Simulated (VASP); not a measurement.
# MgO (rocksalt type) (Fm-3m) in VASP: a series of runs

Runs on MgO (rocksalt type). Level: r2SCAN. Tasks: single point.

All numbers are computed with VASP 6.6.1; they aren't measurements. Logs are shortened: lines on timing, memory, paths and dates and some standing lists are left out, and cuts for length are marked.

### Step 1. The cell of the first run

Symmetry: Fm-3m, No. 225, cubic system. The conventional cell has a = 3.903 Å, b = 3.903 Å, c = 3.903 Å, α = 90.00°, β = 90.00°, γ = 90.00°. Mg (site symmetry m-3m) has 6 O at 1.95 Å within 2.6 Å. Within 2.6 Å of O (site symmetry m-3m) lie 6 Mg at 1.95 Å.

### Step 2. Single point, r2SCAN (7.43 Å³/atom)

File POSCAR:

```
MgO
1.0
    0.0000000000      1.9513851864      1.9513851864
    1.9513851864      0.0000000000      1.9513851864
    1.9513851864      1.9513851864      0.0000000000
Mg O
1 1
Direct
    0.0000000000      0.0000000000      0.0000000000
    0.5000000000      0.5000000000      0.5000000000
```

File INCAR.step1:

```
SYSTEM = MgO
ALGO = Normal ; EDIFF = 1E-5
ENCUT = 660 ; GGA = PE
GGA_COMPAT = .FALSE. ; ISMEAR = -1
LASPH = .TRUE. ; LCHARG = .FALSE.
LREAL = .FALSE. ; LWAVE = .TRUE.
NBANDS = 11 ; NELM = 120
PREC = Accurate ; SIGMA = 0.05
```

File INCAR.step2:

```
SYSTEM = MgO
ALGO = Normal ; EDIFF = 1E-6
ENCUT = 660 ; GGA_COMPAT = .FALSE.
ISIF = 2 ; ISMEAR = -1
ISTART = 1 ; LASPH = .TRUE.
LCHARG = .FALSE. ; LMIXTAU = .TRUE.
LREAL = .FALSE. ; LWAVE = .FALSE.
METAGGA = R2SCAN ; NBANDS = 11
NELM = 120 ; PREC = Accurate
SIGMA = 0.05
```

File KPOINTS:

```
k-points
0
G
  15 15 15
  0 0 0
```

Potentials or basis: VASP PAW PBE potentials, release 64 (Mg, O).

Launch:

```console
$ cat potpaw_PBE.64/Mg/POTCAR potpaw_PBE.64/O/POTCAR > POTCAR
$ cp INCAR.step1 INCAR
$ mpirun -np 1 vasp_std > vasp.out
$ cp INCAR.step2 INCAR
$ mpirun -np 1 vasp_std > vasp.out
```

OUTCAR:

```text
SYSTEM = MgO
   EDIFF = 1E-6
   ENCUT = 660
   ISIF = 2
   ISMEAR = -1
   ISTART = 1
   LASPH = .TRUE.
   LREAL = .FALSE.
   METAGGA = R2SCAN
   NELM = 120
   PREC = Accurate

 ion  position               nearest neighbor table
   1  0.000  0.000  0.000-   2 1.95   2 1.95   2 1.95   2 1.95   2 1.95   2 1.95
   2  0.500  0.500  0.500-   1 1.95   1 1.95   1 1.95   1 1.95   1 1.95   1 1.95

  LATTYP: Found a face centered cubic cell.
 ALAT       =     3.9027703728

  Lattice vectors:

 A1 = (   0.0000000000,   1.9513851864,   1.9513851864)
 A2 = (   1.9513851864,   0.0000000000,   1.9513851864)
 A3 = (   1.9513851864,   1.9513851864,   0.0000000000)

Analysis of symmetry for initial positions (statically):
=====================================================================
 Subroutine PRICEL returns:
 Original cell was already a primitive cell.

 Routine SETGRP: Setting up the symmetry group for a
 face centered cubic supercell.

 Subroutine GETGRP returns: Found 48 space group operations
 (whereof 48 operations were pure point group operations)
 out of a pool of 48 trial point group operations.

The static configuration has the point symmetry O_h .

Analysis of symmetry for dynamics (positions and initial velocities):
=====================================================================
 Subroutine PRICEL returns:
 Original cell was already a primitive cell.

 Routine SETGRP: Setting up the symmetry group for a
 face centered cubic supercell.

 Subroutine GETGRP returns: Found 48 space group operations
 (whereof 48 operations were pure point group operations)
 out of a pool of 48 trial point group operations.

The dynamic configuration has the point symmetry O_h .

 Subroutine INISYM returns: Found 48 space group operations
 (whereof 48 operations are pure point group operations),
 and found     1 'primitive' translations

----------------------------------------------------------------------------------------

                                     Primitive cell

  volume of cell :      14.8614

  direct lattice vectors                    reciprocal lattice vectors
     0.000000000  1.951385186  1.951385186    -0.256228244  0.256228244  0.256228244
     1.951385186  0.000000000  1.951385186     0.256228244 -0.256228244  0.256228244
     1.951385186  1.951385186  0.000000000     0.256228244  0.256228244 -0.256228244

  length of vectors
     2.759675396  2.759675396  2.759675396     0.443800337  0.443800337  0.443800337

  position of ions in fractional coordinates (direct lattice)
     0.000000000  0.000000000  0.000000000
[... 86 lines left out ...]
   POTIM  = 0.5000    time-step for ionic-motion
   TEBEG  =    0.0;   TEEND  =   0.0 temperature during run
   PSTRESS=    0.0 pullay stress
   NELECT =       8.0000    total number of electrons
   NUPDOWN=      -1.0000    fix difference up-down
   EMIN   =  10.00;   EMAX   =-10.00  energy-range for DOS
   EFERMI =   0.00;   METHOD = LEGACY
   ISMEAR =    -1;   SIGMA  =   0.05  broadening in eV -4-tet -1-fermi 0-gaus
   EFERMI_NEDOS =   21; number of points for ismear=-14 and -15
   IALGO  =     38    algorithm
   IMIX   =      4    mixing-type and parameters
     AMIX     =   0.40;   BMIX     =  1.00
     AMIX_MAG =   1.60;   BMIX_MAG =  1.00
  volume/ion in A,a.u.               =       7.43        50.14
  Fermi-wavevector in a.u.,A,eV,Ry     =   1.331737  2.516618 24.130254  1.773524
  Thomas-Fermi vector in A             =   2.460725
   LORBIT       =      0    0 simple, 1 ext, 2 COOP (PROOUT), +10 PAW based schemes
   METAGGA = R2SCAN    functional components
   LHFCALC =     F    Hartree Fock is set to
   AEXX    =    0.0000 exact exchange contribution
   IVDW    =     0    specifies the selected vdW correction
   LEPSILON=     F    determine dielectric tensor
   LRPA    =     F    only Hartree local field effects (RPA)
 non-spin polarized calculation
  energy-cutoff  :      660.00
  volume of cell :       14.86
 maximum number of plane-waves:       586
   NGX = 11   NGY = 11   NGZ = 11

 number of electron       8.0000001 magnetization

 Free energy of the ion-electron system (eV)
  ---------------------------------------------------
  ext. energy  EPLUGINS =         0.00000000
  ---------------------------------------------------
  free energy    TOTEN  =       -15.62371791 eV

  energy without entropy =      -15.62371791  energy(sigma->0) =      -15.62371791

 E-fermi :   5.7408     XC(G=0): -12.8226

 val. band max:        4.6886711848   @ k =   0.0000   0.0000   0.0000
 cond. band min:      12.9648377028   @ k =   0.0000   0.0000   0.0000
 fundamental gap:      8.2761665180
 Fermi energy:         5.7407927853

 k-point     1 :       0.0000    0.0000    0.0000
  band No.  band energies     occupation
      1     -14.8500      2.00000
      2       4.6887      2.00000
      3       4.6887      2.00000
      4       4.6887      2.00000
      5      12.9648      0.00000
      6      22.8495      0.00000
      7      22.8495      0.00000
      8      22.8495      0.00000
      9      27.7026      0.00000
     10      29.7411      0.00000
     11      29.7412      0.00000
[... 309 lines left out ...]
 k-point    24 :       0.2000    0.1333    0.0000
  band No.  band energies     occupation
      1     -14.2805      2.00000
      2       2.7207      2.00000
      3       4.1642      2.00000
      4       4.1647      2.00000
      5      14.9780      0.00000
      6      19.2523      0.00000
      7      24.3671      0.00000
      8      24.4467      0.00000
      9      26.6600      0.00000
     10      30.5835      0.00000
     11      33.6551      0.00000

 [... further k-points ...]

------------------------ aborting loop because EDIFF is reached ----------------------------------------

  FORCE on cell =-STRESS in cart. coord.  units (eV):
  Direction    XX          YY          ZZ          XY          YZ          ZX
  --------------------------------------------------------------------------------------
  -------------------------------------------------------------------------------------
  Total        5.3554904      5.3554904      5.3554904     -0.0000000      0.0000000      0.0000000
  in kB      577.3654860    577.3654860    577.3654860     -0.0000000      0.0000000      0.0000000
  external PRESSURE =     577.3654860 kB  Pullay stress =       0.0000000 kB

 VOLUME and BASIS-vectors are now :
 -----------------------------------------------------------------------------
  energy-cutoff  :      660.00
  volume of cell :       14.86
      direct lattice vectors                 reciprocal lattice vectors
     0.000000000  1.951385186  1.951385186    -0.256228244  0.256228244  0.256228244
     1.951385186  0.000000000  1.951385186     0.256228244 -0.256228244  0.256228244
     1.951385186  1.951385186  0.000000000     0.256228244  0.256228244 -0.256228244

 POSITION                                       TOTAL-FORCE (eV/Angst)
 -----------------------------------------------------------------------------------
      0.00000      0.00000      0.00000        -0.000000     -0.000000      0.000000
      1.95139      1.95139      1.95139         0.000000      0.000000      0.000000
 -----------------------------------------------------------------------------------
    total drift:                               -0.000000     -0.000000      0.000000

  FREE ENERGIE OF THE ION-ELECTRON SYSTEM (eV)
  ---------------------------------------------------
  free  energy   TOTEN  =       -15.6237179051 eV

  energy  without entropy=      -15.6237179051  energy(sigma->0) =      -15.62371791
```

OUTCAR.step1:

```text
SYSTEM = MgO
   EDIFF = 1E-5
   ENCUT = 660
   GGA = PE
   ISMEAR = -1
   LASPH = .TRUE.
   LREAL = .FALSE.
[... 555 lines left out ...]
      0.00000      0.00000      0.00000        -0.000000     -0.000000      0.000000
      1.95139      1.95139      1.95139         0.000000      0.000000     -0.000000
 -----------------------------------------------------------------------------------
    total drift:                               -0.000000     -0.000000      0.000000

  FREE ENERGIE OF THE ION-ELECTRON SYSTEM (eV)
  ---------------------------------------------------
  free  energy   TOTEN  =       -11.2111993395 eV

  energy  without entropy=      -11.2111993395  energy(sigma->0) =      -11.21119934
```

OSZICAR.step1:

```text
N       E                     dE             d eps       ncg     rms          rms(c)
DAV:   1     0.223884519151E+02    0.22388E+02   -0.55174E+03  2936   0.814E+02
DAV:   2    -0.122276379276E+02   -0.34616E+02   -0.34079E+02  3034   0.166E+02
DAV:   3    -0.129142776500E+02   -0.68664E+00   -0.68625E+00  3148   0.202E+01
DAV:   4    -0.129158648579E+02   -0.15872E-02   -0.15872E-02  2970   0.105E+00
DAV:   5    -0.129158692655E+02   -0.44076E-05   -0.44075E-05  3096   0.529E-02    0.765E+00
DAV:   6    -0.112350635604E+02    0.16808E+01   -0.76133E+00  2724   0.167E+01    0.202E+00
DAV:   7    -0.112174530929E+02    0.17610E-01   -0.79389E-02  3045   0.229E+00    0.132E+00
DAV:   8    -0.112113293891E+02    0.61237E-02   -0.16207E-02  2838   0.149E+00    0.152E-01
DAV:   9    -0.112111735740E+02    0.15582E-03   -0.30210E-04  3120   0.116E-01    0.878E-02
DAV:  10    -0.112112004803E+02   -0.26906E-04   -0.30126E-04  2925   0.132E-01    0.157E-02
DAV:  11    -0.112111993395E+02    0.11408E-05   -0.11489E-05  1662   0.248E-02
   1 F= -.11211199E+02 E0= -.11211199E+02  d E =-.806636E-11
```

It took 88 s on 1 thread of Intel Xeon 8481C, shared host; peak memory 0.17 GiB.

What came out:

* Free energy: -15.6237 eV
* Pressure: 57.7 GPa
* Band gap on the k mesh: 8.28 eV

Caveat: the cell stands under pressure; the PAW data sets were made with another functional, which shifts forces and pressure a little; an odd mesh through Γ misses points on the zone boundary, where band edges can lie.

### Step 3. Single point, r2SCAN (8.17 Å³/atom)

This run uses another cell than the first one, of 8.17 Å³/atom.

File POSCAR:

```
MgO
1.0
    0.0000000000      2.0143761255      2.0143761255
    2.0143761255      0.0000000000      2.0143761255
    2.0143761255      2.0143761255      0.0000000000
Mg O
1 1
Direct
    0.0000000000      0.0000000000      0.0000000000
    0.5000000000      0.5000000000      0.5000000000
```

File INCAR.step1:

```
SYSTEM = MgO
ALGO = Normal
EDIFF = 1E-5
ENCUT = 660
GGA = PE
GGA_COMPAT = .FALSE.
ISMEAR = -1
LASPH = .TRUE.
LCHARG = .FALSE.
LREAL = .FALSE.
LWAVE = .TRUE.
NBANDS = 11
NELM = 120
PREC = Accurate
SIGMA = 0.05
```

File INCAR.step2:

```
SYSTEM = MgO
ALGO = Normal
EDIFF = 1E-6
ENCUT = 660
GGA_COMPAT = .FALSE.
ISIF = 2
ISMEAR = -1
ISTART = 1
LASPH = .TRUE.
LCHARG = .FALSE.
LMIXTAU = .TRUE.
LREAL = .FALSE.
LWAVE = .FALSE.
METAGGA = R2SCAN
NBANDS = 11
NELM = 120
PREC = Accurate
SIGMA = 0.05
```

KPOINTS is that of step 2.

Potentials or basis: VASP PAW PBE potentials, release 64 (Mg, O).

Launch:

```console
$ cat potpaw_PBE.64/Mg/POTCAR potpaw_PBE.64/O/POTCAR > POTCAR
$ cp INCAR.step1 INCAR
$ mpirun -np 1 vasp_std > vasp.out
$ cp INCAR.step2 INCAR
$ mpirun -np 1 vasp_std > vasp.out
```

Run time: 93 s. Hardware: 1 thread of Intel Xeon 8481C, shared host; peak memory 0.17 GiB.

Results (log left out):

```yaml
Free_energy: -16.0077 eV
Pressure: 26.3 GPa
Band_gap_on_the_k_mesh: 7.08 eV
```

Levels at points of the mesh, in eV from the valence-band top:
| k point | band 1 | band 2 | band 3 | band 4 | band 5 | band 6 | band 7 | band 8 | band 9 |
| --- | --- | --- | --- | --- | --- | --- | --- | --- | --- |
| (0.00, 0.00, 0.00) | -18.94 | 0.00 | 0.00 | 0.00 | 7.08 | 17.62 | 17.62 | 17.62 | 22.17 |

Caveat: the cell stands under pressure; the PAW data sets were made with another functional, which shifts forces and pressure a little; an odd mesh through Γ misses points on the zone boundary, where band edges can lie.

### Step 4. Single point, r2SCAN (7.43 Å³/atom)

File POSCAR:

```
MgO
1.0
    0.0000000000      1.9513851864      1.9513851864
    1.9513851864      0.0000000000      1.9513851864
    1.9513851864      1.9513851864      0.0000000000
Mg O
1 1
Direct
    0.0000000000      0.0000000000      0.0000000000
    0.5000000000      0.5000000000      0.5000000000
```

File INCAR.step1:

```
ALGO = Normal
EDIFF = 1E-5
ENCUT = 660
GGA = PE
GGA_COMPAT = F
ISMEAR = -1
LASPH = T
LCHARG = F
LREAL = F
LWAVE = T
NBANDS = 11
NELM = 120
PREC = Accurate
SIGMA = 0.05
```

File INCAR.step2:

```
ALGO = Normal
EDIFF = 1E-6
ENCUT = 660
GGA_COMPAT = F
ISIF = 2
ISMEAR = -1
ISTART = 1
LASPH = T
LCHARG = T
LELF = T
LMIXTAU = T
LREAL = F
LVHAR = T
LWAVE = F
METAGGA = R2SCAN
NBANDS = 11
NELM = 120
PREC = Accurate
SIGMA = 0.05
```

File KPOINTS:

```
k-points
0
Gamma
  15 15 15
```

Potentials or basis: VASP PAW PBE potentials, release 64 (Mg, O).

Launch:

```console
$ cat potpaw_PBE.64/Mg/POTCAR potpaw_PBE.64/O/POTCAR > POTCAR
$ cp INCAR.step1 INCAR
$ mpirun -np 1 vasp_std > vasp.out
$ cp INCAR.step2 INCAR
$ mpirun -np 1 vasp_std > vasp.out
```

OUTCAR:

```text
EDIFF = 1E-6
   ENCUT = 660
   ISIF = 2
   ISMEAR = -1
   ISTART = 1
   LASPH = T
   LREAL = F
   METAGGA = R2SCAN
   NELM = 120
   PREC = Accurate

 ion  position               nearest neighbor table
   1  0.000  0.000  0.000-   2 1.95   2 1.95   2 1.95   2 1.95   2 1.95   2 1.95
   2  0.500  0.500  0.500-   1 1.95   1 1.95   1 1.95   1 1.95   1 1.95   1 1.95

  LATTYP: Found a face centered cubic cell.
 ALAT       =     3.9027703728

  Lattice vectors:

 A1 = (   0.0000000000,   1.9513851864,   1.9513851864)
 A2 = (   1.9513851864,   0.0000000000,   1.9513851864)
 A3 = (   1.9513851864,   1.9513851864,   0.0000000000)

Analysis of symmetry for initial positions (statically):
=====================================================================
 Subroutine PRICEL returns:
 Original cell was already a primitive cell.

 Routine SETGRP: Setting up the symmetry group for a
 face centered cubic supercell.

 Subroutine GETGRP returns: Found 48 space group operations
 (whereof 48 operations were pure point group operations)
 out of a pool of 48 trial point group operations.

The static configuration has the point symmetry O_h .

Analysis of symmetry for dynamics (positions and initial velocities):
[... 170 lines left out ...]
      4       4.6887      2.00000
      5      12.9648      0.00000
      6      22.8495      0.00000
      7      22.8495      0.00000
      8      22.8495      0.00000
      9      27.7026      0.00000
     10      29.7411      0.00000
     11      29.7412      0.00000
[... 309 lines left out ...]
 k-point    24 :       0.2000    0.1333    0.0000
  band No.  band energies     occupation
      1     -14.2805      2.00000
      2       2.7207      2.00000
      3       4.1642      2.00000
      4       4.1647      2.00000
      5      14.9780      0.00000
      6      19.2523      0.00000
      7      24.3671      0.00000
      8      24.4467      0.00000
      9      26.6600      0.00000
     10      30.5835      0.00000
     11      33.6551      0.00000

 [... further k-points ...]

------------------------ aborting loop because EDIFF is reached ----------------------------------------

  FORCE on cell =-STRESS in cart. coord.  units (eV):
  Direction    XX          YY          ZZ          XY          YZ          ZX
  --------------------------------------------------------------------------------------
  -------------------------------------------------------------------------------------
  Total        5.3554904      5.3554904      5.3554904     -0.0000000      0.0000000      0.0000000
  in kB      577.3654860    577.3654860    577.3654860     -0.0000000      0.0000000      0.0000000
  external PRESSURE =     577.3654860 kB  Pullay stress =       0.0000000 kB

 VOLUME and BASIS-vectors are now :
 -----------------------------------------------------------------------------
  energy-cutoff  :      660.00
  volume of cell :       14.86
      direct lattice vectors                 reciprocal lattice vectors
     0.000000000  1.951385186  1.951385186    -0.256228244  0.256228244  0.256228244
     1.951385186  0.000000000  1.951385186     0.256228244 -0.256228244  0.256228244
     1.951385186  1.951385186  0.000000000     0.256228244  0.256228244 -0.256228244

 POSITION                                       TOTAL-FORCE (eV/Angst)
 -----------------------------------------------------------------------------------
      0.00000      0.00000      0.00000        -0.000000     -0.000000      0.000000
      1.95139      1.95139      1.95139         0.000000      0.000000      0.000000
 -----------------------------------------------------------------------------------
    total drift:                               -0.000000     -0.000000      0.000000

  FREE ENERGIE OF THE ION-ELECTRON SYSTEM (eV)
  ---------------------------------------------------
  free  energy   TOTEN  =       -15.6237179051 eV

  energy  without entropy=      -15.6237179051  energy(sigma->0) =      -15.62371791
```

OUTCAR.step1:

```text
EDIFF = 1E-5
   ENCUT = 660
   GGA = PE
   ISMEAR = -1
   LASPH = T
   LREAL = F
[... 554 lines left out ...]
 -----------------------------------------------------------------------------------
      0.00000      0.00000      0.00000        -0.000000     -0.000000      0.000000
      1.95139      1.95139      1.95139         0.000000      0.000000     -0.000000
 -----------------------------------------------------------------------------------
    total drift:                               -0.000000     -0.000000      0.000000

  FREE ENERGIE OF THE ION-ELECTRON SYSTEM (eV)
  ---------------------------------------------------
  free  energy   TOTEN  =       -11.2111993395 eV

  energy  without entropy=      -11.2111993395  energy(sigma->0) =      -11.21119934
```

OSZICAR.step1:

```text
N       E                     dE             d eps       ncg     rms          rms(c)
DAV:   1     0.223884519151E+02    0.22388E+02   -0.55174E+03  2936   0.814E+02
DAV:   2    -0.122276379276E+02   -0.34616E+02   -0.34079E+02  3034   0.166E+02
DAV:   3    -0.129142776500E+02   -0.68664E+00   -0.68625E+00  3148   0.202E+01
DAV:   4    -0.129158648579E+02   -0.15872E-02   -0.15872E-02  2970   0.105E+00
DAV:   5    -0.129158692655E+02   -0.44076E-05   -0.44075E-05  3096   0.529E-02    0.765E+00
DAV:   6    -0.112350635604E+02    0.16808E+01   -0.76133E+00  2724   0.167E+01    0.202E+00
DAV:   7    -0.112174530929E+02    0.17610E-01   -0.79389E-02  3045   0.229E+00    0.132E+00
DAV:   8    -0.112113293891E+02    0.61237E-02   -0.16207E-02  2838   0.149E+00    0.152E-01
DAV:   9    -0.112111735740E+02    0.15582E-03   -0.30210E-04  3120   0.116E-01    0.878E-02
DAV:  10    -0.112112004803E+02   -0.26906E-04   -0.30126E-04  2925   0.132E-01    0.157E-02
DAV:  11    -0.112111993395E+02    0.11408E-05   -0.11489E-05  1662   0.248E-02
   1 F= -.11211199E+02 E0= -.11211199E+02  d E =-.806636E-11
```

It took 90 s on 1 thread of Intel Xeon (Emerald Rapids), shared host; peak memory 0.17 GiB.

What came out:

```yaml
Free_energy: -15.6237 eV
Pressure: 57.7 GPa
Band_gap_on_the_k_mesh: 8.28 eV
```

Levels at points of the mesh, in eV from the valence-band top:
```
           k point  band 1  band 2  band 3  band 4  band 5  band 6  band 7  band 8  band 9
(0.00, 0.00, 0.00)  -19.54    0.00    0.00    0.00    8.28   18.16   18.16   18.16   23.01
```

Caveat: the cell stands under pressure; the PAW data sets were made with another functional, which shifts forces and pressure a little; an odd mesh through Γ misses points on the zone boundary, where band edges can lie.

(Continued in part 2 of 2.)
